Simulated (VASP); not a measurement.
# TaCo (Pm-3m) in VASP: further runs

TaCo is run at these levels: LDA; tasks: single point.

All numbers are computed with VASP 6.6.1; they aren't measurements. Logs are shortened: lines on timing, memory, paths and dates and some standing lists are left out, and cuts for length are marked.

### Step 1. The cell of the first run

It takes space group Pm-3m (No. 221, cubic). Conventional cell: a = 3.041 Å, b = 3.041 Å, c = 3.041 Å, α = 90.00°, β = 90.00°, γ = 90.00°. Within 3.5 Å of Ta (site symmetry m-3m) lie 8 Co at 2.63 Å and 6 Ta at 3.04 Å. Within 3.5 Å of Co (site symmetry m-3m) lie 8 Ta at 2.63 Å and 6 Co at 3.04 Å.

### Step 2. Single point, LDA, collinear spin, ferromagnetic start

INCAR

```
SYSTEM = TaCo
PREC = Accurate
ENCUT = 600
EDIFF = 1E-6
ISMEAR = -1
SIGMA = 0.15
LREAL = .False.
LASPH = .True.
NELM = 200
ALGO = Normal
ISIF = 2
LWAVE = .False.
LCHARG = .False.
ISPIN = 2
MAGMOM = 0 2.5
LORBIT = 11
LMAXMIX = 4
GGA = CA
NBANDS = 21
GGA_COMPAT = .False.
```

KPOINTS

```
Automatic mesh
0
Gamma
  9 9 9
  0 0 0
```

POSCAR

```
TaCo
1.0
    3.0408782440      0.0000000000      0.0000000000
    0.0000000000      3.0408782440      0.0000000000
    0.0000000000      0.0000000000      3.0408782440
Ta Co
1 1
Direct
    0.0000000000      0.0000000000      0.0000000000
    0.5000000000      0.5000000000      0.5000000000
```

Potentials or basis: VASP PAW LDA potentials, release 64 (Ta_pv, Co).

On the command line:

```sh
$ cat potpaw_LDA.64/Ta_pv/POTCAR potpaw_LDA.64/Co/POTCAR > POTCAR
$ mpirun -np 1 vasp_std > vasp.out
```

OUTCAR:

```text
SYSTEM = TaCo
   PREC = Accurate
   ENCUT = 600
   EDIFF = 1E-6
   ISMEAR = -1
   LREAL = .False.
   LASPH = .True.
   NELM = 200
   ISIF = 2
   ISPIN = 2
   LORBIT = 11
   GGA = CA

 ion  position               nearest neighbor table
   1  0.000  0.000  0.000-   2 2.63   2 2.63   2 2.63   2 2.63   2 2.63   2 2.63   2 2.63   2 2.63

   2  0.500  0.500  0.500-   1 2.63   1 2.63   1 2.63   1 2.63   1 2.63   1 2.63   1 2.63   1 2.63

  LATTYP: Found a simple cubic cell.
 ALAT       =     3.0408782440

  Lattice vectors:

 A1 = (   3.0408782440,   0.0000000000,   0.0000000000)
 A2 = (   0.0000000000,   3.0408782440,   0.0000000000)
 A3 = (   0.0000000000,   0.0000000000,   3.0408782440)

Analysis of symmetry for initial positions (statically):
=====================================================================
 Subroutine PRICEL returns:
 Original cell was already a primitive cell.

 Routine SETGRP: Setting up the symmetry group for a
 simple cubic supercell.

 Subroutine GETGRP returns: Found 48 space group operations
 (whereof 48 operations were pure point group operations)
 out of a pool of 48 trial point group operations.

The static configuration has the point symmetry O_h .

Analysis of symmetry for dynamics (positions and initial velocities):
=====================================================================
 Subroutine PRICEL returns:
 Original cell was already a primitive cell.

 Routine SETGRP: Setting up the symmetry group for a
 simple cubic supercell.

 Subroutine GETGRP returns: Found 48 space group operations
 (whereof 48 operations were pure point group operations)
 out of a pool of 48 trial point group operations.

The dynamic configuration has the point symmetry O_h .

Analysis of structural, dynamic, and magnetic symmetry:
=====================================================================
 Subroutine PRICEL returns:
 Original cell was already a primitive cell.

 Routine SETGRP: Setting up the symmetry group for a
 simple cubic supercell.

 Subroutine GETGRP returns: Found 48 space group operations
 (whereof 48 operations were pure point group operations)
 out of a pool of 48 trial point group operations.

The overall configuration has the point symmetry O_h .

 Subroutine INISYM returns: Found 48 space group operations
 (whereof 48 operations are pure point group operations),
 and found     1 'primitive' translations

----------------------------------------------------------------------------------------

                                     Primitive cell

  volume of cell :      28.1188

  direct lattice vectors                    reciprocal lattice vectors
     3.040878244  0.000000000  0.000000000     0.328852364  0.000000000  0.000000000
     0.000000000  3.040878244  0.000000000     0.000000000  0.328852364  0.000000000
     0.000000000  0.000000000  3.040878244     0.000000000  0.000000000  0.328852364

  length of vectors
     3.040878244  3.040878244  3.040878244     0.328852364  0.328852364  0.328852364

  position of ions in fractional coordinates (direct lattice)
     0.000000000  0.000000000  0.000000000
     0.500000000  0.500000000  0.500000000

  ion indices of the primitive-cell ions
   primitive index   ion index
                 1           1
                 2           2

----------------------------------------------------------------------------------------

 KPOINTS: Automatic mesh

Automatic generation of k-mesh.
 Grid dimensions read from file:
 generate k-points for:    9    9    9

 Generating k-lattice:

  Cartesian coordinates                     Fractional coordinates (reciprocal lattice)
     0.036539152  0.000000000  0.000000000     0.111111111  0.000000000  0.000000000
     0.000000000  0.036539152  0.000000000     0.000000000  0.111111111  0.000000000
     0.000000000  0.000000000  0.036539152     0.000000000  0.000000000  0.111111111

  Length of vectors
     0.036539152  0.036539152  0.036539152

  Shift w.r.t. Gamma in fractional coordinates (k-lattice)
     0.000000000  0.000000000  0.000000000

 Subroutine IBZKPT returns following result:
 ===========================================

 Found     35 irreducible k-points:

 Following reciprocal coordinates:
            Coordinates               Weight
  0.000000  0.000000  0.000000      1.000000
  0.111111  0.000000  0.000000      6.000000
  0.222222  0.000000  0.000000      6.000000
  0.333333  0.000000  0.000000      6.000000
  0.444444  0.000000  0.000000      6.000000
  0.111111  0.111111  0.000000     12.000000
[... 16 lines left out ...]
  0.333333  0.333333  0.111111     24.000000
  0.444444  0.333333  0.111111     48.000000
 [... further k-points ...]
   k-points           NKPTS =     35   k-points in BZ     NKDIM =     35   number of bands    NBANDS=     21
   number of dos      NEDOS =    301   number of ions     NIONS =      2
   total plane-waves  NPLWV =  13824
   dimension x,y,z NGX =    24 NGY =   24 NGZ =   24
   dimension x,y,z NGXF=    48 NGYF=   48 NGZF=   48
   ions per type =               1   1
   NGX,Y,Z   is equivalent  to a cutoff of  13.12, 13.12, 13.12 a.u.
   NGXF,Y,Z  is equivalent  to a cutoff of  26.24, 26.24, 26.24 a.u.
 SYSTEM =  TaCo
   PREC   = accura    normal or accurate (medium, high low for compatibility)
   ISTART =      0    job   : 0-new  1-cont  2-samecut
   ICHARG =      2    charge: 1-file 2-atom 10-const
   ISPIN  =      2    spin polarized calculation?
   LNONCOLLINEAR =      F non collinear calculations
   LSORBIT =      F    spin-orbit coupling
   LASPH  =      T    aspherical Exc in radial PAW
   ENCUT  =  600.0 eV  44.10 Ry    6.64 a.u.   6.07  6.07  6.07*2*pi/ulx,y,z
   NELM   =    200;   NELMIN=  2; NELMDL= -5     # of ELM steps
   EDIFF  = 0.1E-05   stopping-criterion for ELM
   LREAL  =      F    real-space projection
   EDIFFG = 0.1E-04   stopping-criterion for IOM
   NSW    =      0    number of steps for IOM
   IBRION =     -1    ionic relax: 0-MD 1-quasi-New 2-CG
   NFREE  =      0    steps in history (QN), initial steepest desc. (CG)
   ISIF   =      2    stress and relaxation
   ISYM   =      2    0-nonsym 1-usesym 2-fastsym
   POTIM  = 0.5000    time-step for ionic-motion
   TEBEG  =    0.0;   TEEND  =   0.0 temperature during run
   PSTRESS=    0.0 pullay stress
   NELECT =      20.0000    total number of electrons
   NUPDOWN=      -1.0000    fix difference up-down
   EMIN   =  10.00;   EMAX   =-10.00  energy-range for DOS
   EFERMI =   0.00;   METHOD = LEGACY
   ISMEAR =    -1;   SIGMA  =   0.15  broadening in eV -4-tet -1-fermi 0-gaus
   EFERMI_NEDOS =   21; number of points for ismear=-14 and -15
   IALGO  =     38    algorithm
   IMIX   =      4    mixing-type and parameters
     AMIX     =   0.40;   BMIX     =  1.00
     AMIX_MAG =   1.60;   BMIX_MAG =  1.00
  volume/ion in A,a.u.               =      14.06        94.88
  Fermi-wavevector in a.u.,A,eV,Ry     =   1.461344  2.761540 29.055600  2.135526
  Thomas-Fermi vector in A             =   2.577687
   LORBIT       =     11    0 simple, 1 ext, 2 COOP (PROOUT), +10 PAW based schemes
   GGA     = CA    functional components
   LHFCALC =     F    Hartree Fock is set to
   AEXX    =    0.0000 exact exchange contribution
   IVDW    =     0    specifies the selected vdW correction
   LEPSILON=     F    determine dielectric tensor
   LRPA    =     F    only Hartree local field effects (RPA)
 spin polarized calculation
  energy-cutoff  :      600.00
  volume of cell :       28.12
 maximum number of plane-waves:       952
   NGX = 13   NGY = 13   NGZ = 13

 number of electron      20.0000003 magnetization       0.0562858

 number of electron      20.0000003 magnetization      -0.0004801

 Free energy of the ion-electron system (eV)
  ---------------------------------------------------
  ext. energy  EPLUGINS =         0.00000000
  ---------------------------------------------------
  free energy    TOTEN  =       -21.27747926 eV

  energy without entropy =      -21.05905743  energy(sigma->0) =      -21.16826835

 E-fermi :   7.9904     XC(G=0): -13.3009

 val. band max:        7.9775823413   @ k =   0.4444   0.3333   0.2222
 cond. band min:       8.0177646710   @ k =   0.3333   0.3333   0.2222
 fundamental gap:      0.0401823297
 Fermi energy:         7.9904286899

 spin component 1

 k-point     1 :       0.0000    0.0000    0.0000
  band No.  band energies     occupation
      1     -26.2523      1.00000
      2     -26.2523      1.00000
      3     -26.2523      1.00000
      4      -0.9567      1.00000
      5       3.3418      1.00000
      6       3.3418      1.00000
[... 13 lines left out ...]
     20      26.0810      0.00000
     21      26.0810      0.00000

 k-point     2 :       0.1111    0.0000    0.0000
  band No.  band energies     occupation
      1     -26.3119      1.00000
      2     -26.2480      1.00000
      3     -26.2480      1.00000
      4      -0.6745      1.00000
      5       3.4759      1.00000
      6       3.5182      1.00000
[... 13 lines left out ...]
     20      25.4369      0.00000
     21      27.0039      0.00000

 k-point     3 :       0.2222    0.0000    0.0000
  band No.  band energies     occupation
      1     -26.4600      1.00000
      2     -26.2371      1.00000
      3     -26.2371      1.00000
      4       0.1110      1.00000
      5       3.8684      1.00000
      6       3.9393      1.00000
[... 13 lines left out ...]
     20      25.1815      0.00000
     21      28.1050      0.00000
[... 457 lines left out ...]
 k-point    23 :       0.3333    0.3333    0.1111
  band No.  band energies     occupation
      1     -26.5768      1.00000
      2     -26.5640      1.00000
      3     -26.2474      1.00000
      4       2.7306      1.00000
      5       3.8996      1.00000
      6       5.3202      1.00000
[... 13 lines left out ...]
     20      24.3898      0.00000
     21      25.8040      0.00000

 k-point    24 :       0.4444    0.3333    0.1111
  band No.  band energies     occupation
      1     -26.6696      1.00000
      2     -26.5567      1.00000
      3     -26.2376      1.00000
      4       3.0145      1.00000
      5       3.6160      1.00000
      6       5.2382      1.00000
[... 13 lines left out ...]
     20      23.6277      0.00000
     21      24.5149      0.00000

 [... further k-points ...]

 spin component 2

 k-point     1 :       0.0000    0.0000    0.0000
  band No.  band energies     occupation
      1     -26.2523      1.00000
      2     -26.2523      1.00000
      3     -26.2523      1.00000
      4      -0.9567      1.00000
      5       3.3416      1.00000
      6       3.3416      1.00000
[... 13 lines left out ...]
     20      26.0809      0.00000
     21      26.0809      0.00000

 k-point     2 :       0.1111    0.0000    0.0000
  band No.  band energies     occupation
      1     -26.3119      1.00000
      2     -26.2480      1.00000
      3     -26.2480      1.00000
      4      -0.6745      1.00000
      5       3.4757      1.00000
      6       3.5180      1.00000
[... 13 lines left out ...]
     20      25.4367      0.00000
     21      27.0038      0.00000

 k-point     3 :       0.2222    0.0000    0.0000
  band No.  band energies     occupation
      1     -26.4600      1.00000
      2     -26.2371      1.00000
      3     -26.2371      1.00000
      4       0.1110      1.00000
      5       3.8682      1.00000
      6       3.9390      1.00000
[... 13 lines left out ...]
     20      25.1814      0.00000
     21      28.1049      0.00000
[... 457 lines left out ...]
 k-point    23 :       0.3333    0.3333    0.1111
  band No.  band energies     occupation
      1     -26.5768      1.00000
      2     -26.5640      1.00000
      3     -26.2474      1.00000
      4       2.7305      1.00000
      5       3.8994      1.00000
      6       5.3199      1.00000
[... 13 lines left out ...]
     20      24.3898      0.00000
     21      25.8040      0.00000

 k-point    24 :       0.4444    0.3333    0.1111
  band No.  band energies     occupation
      1     -26.6696      1.00000
      2     -26.5567      1.00000
      3     -26.2376      1.00000
      4       3.0144      1.00000
      5       3.6159      1.00000
      6       5.2380      1.00000
[... 13 lines left out ...]
     20      23.6276      0.00000
     21      24.5149      0.00000

 [... further k-points ...]

------------------------ aborting loop because EDIFF is reached ----------------------------------------

  FORCE on cell =-STRESS in cart. coord.  units (eV):
  Direction    XX          YY          ZZ          XY          YZ          ZX
  --------------------------------------------------------------------------------------
  -------------------------------------------------------------------------------------
  Total       -1.7094745     -1.7094745     -1.7094745     -0.0000000      0.0000000     -0.0000000
  in kB      -97.4038466    -97.4038466    -97.4038466     -0.0000000      0.0000000     -0.0000000
  external PRESSURE =     -97.4038466 kB  Pullay stress =       0.0000000 kB

 VOLUME and BASIS-vectors are now :
 -----------------------------------------------------------------------------
  energy-cutoff  :      600.00
  volume of cell :       28.12
      direct lattice vectors                 reciprocal lattice vectors
     3.040878244  0.000000000  0.000000000     0.328852364  0.000000000  0.000000000
     0.000000000  3.040878244  0.000000000     0.000000000  0.328852364  0.000000000
     0.000000000  0.000000000  3.040878244     0.000000000  0.000000000  0.328852364

 POSITION                                       TOTAL-FORCE (eV/Angst)
 -----------------------------------------------------------------------------------
      0.00000      0.00000      0.00000         0.000000      0.000000      0.000000
      1.52044      1.52044      1.52044         0.000000      0.000000      0.000000
 -----------------------------------------------------------------------------------
    total drift:                                0.000000      0.000000     -0.000000

  FREE ENERGIE OF THE ION-ELECTRON SYSTEM (eV)
  ---------------------------------------------------
  free  energy   TOTEN  =       -21.2774792649 eV

  energy  without entropy=      -21.0590574292  energy(sigma->0) =      -21.16826835

 total charge

# of ion       s       p       d       tot
------------------------------------------
    1        0.381   6.197   2.305   8.882
    2        0.537   0.500   7.407   8.444
--------------------------------------------------
tot          0.917   6.697   9.712  17.326

 magnetization (x)

# of ion       s       p       d       tot
------------------------------------------
    1       -0.000   0.000  -0.000  -0.000
    2       -0.000  -0.000  -0.000  -0.000
--------------------------------------------------
tot         -0.000  -0.000  -0.000  -0.000
```

Wall time 36 s (1 thread of Intel Xeon (Emerald Rapids), shared host); peak memory 0.16 GiB.

What came out:

```yaml
Free_energy: -21.2775 eV
Pressure: -9.7 GPa
Band_gap_on_the_k_mesh: zero (filled and empty bands overlap)
Net_moment: 0.00 μB per cell
Valence_electrons_inside_the_program's_atomic_spheres: Ta 8.88; Co 8.44
```

Caveat: the cell stands under tension; the moments typed at the start vanished in this run; spin-orbit coupling is left out, which moves the levels of the heavy elements.

### Step 3. Single point, LDA, collinear spin, ferromagnetic start

This run uses another cell than the first one, of 15.21 Å³/atom.

INCAR

```
  PREC = Accurate
  ENCUT = 600
  EDIFF = 1E-6
  ISMEAR = -1
  SIGMA = 0.15
  LREAL = False
  LASPH = True
  NELM = 200
  ALGO = Normal
  ISIF = 2
  LWAVE = False
  LCHARG = False
  ISPIN = 2
  MAGMOM = 0 2.5
  LORBIT = 11
  LMAXMIX = 4
  GGA = CA
  NBANDS = 21
  GGA_COMPAT = False
```

KPOINTS

```
regular mesh
0
Gamma
  9 9 9
```

POSCAR

```
TaCo
1.0
    3.1220063005      0.0000000000      0.0000000000
    0.0000000000      3.1220063005      0.0000000000
    0.0000000000      0.0000000000      3.1220063005
Ta Co
1 1
Direct
    0.0000000000      0.0000000000      0.0000000000
    0.5000000000      0.5000000000      0.5000000000
```

Potentials or basis: VASP PAW LDA potentials, release 64 (Ta_pv, Co).

On the command line:

```sh
$ cat potpaw_LDA.64/Ta_pv/POTCAR potpaw_LDA.64/Co/POTCAR > POTCAR
$ mpirun -np 1 vasp_std > vasp.out
```

Run time: 2.5 min. Hardware: 1 thread of Intel Xeon (Emerald Rapids), shared host; peak memory 0.18 GiB.

The run converged. Its results:

| Property | Result |
| --- | --- |
| Free energy | -21.0271 eV |
| Pressure | -24.1 GPa |
| Band gap on the k mesh | zero (filled and empty bands overlap) |
| Net moment | 0.01 μB per cell |
| Valence electrons inside the program's atomic spheres | Ta 8.74; Co 8.30 |

Levels at points of the mesh, in eV from the Fermi level:
Spin up:
| k point | band 6 | band 7 | band 8 | band 9 | band 10 | band 11 | band 12 | band 13 | band 14 | band 15 |
| --- | --- | --- | --- | --- | --- | --- | --- | --- | --- | --- |
| (0.00, 0.00, 0.00) | -4.15 | -1.55 | -1.55 | -1.55 | 0.52 | 0.52 | 3.82 | 3.82 | 3.82 | 7.90 |
Spin down:
```tsv
k point	band 6	band 7	band 8	band 9	band 10	band 11	band 12	band 13	band 14	band 15
(0.00, 0.00, 0.00)	-4.14	-1.54	-1.54	-1.54	0.53	0.53	3.82	3.82	3.82	7.90
```

Caveat: the cell stands under tension; the moments typed at the start vanished in this run; spin-orbit coupling is left out, which moves the levels of the heavy elements.

[end of part 1 of 2]

The gap in the log of VASP goes by the Fermi energy; the results here count the filled bands.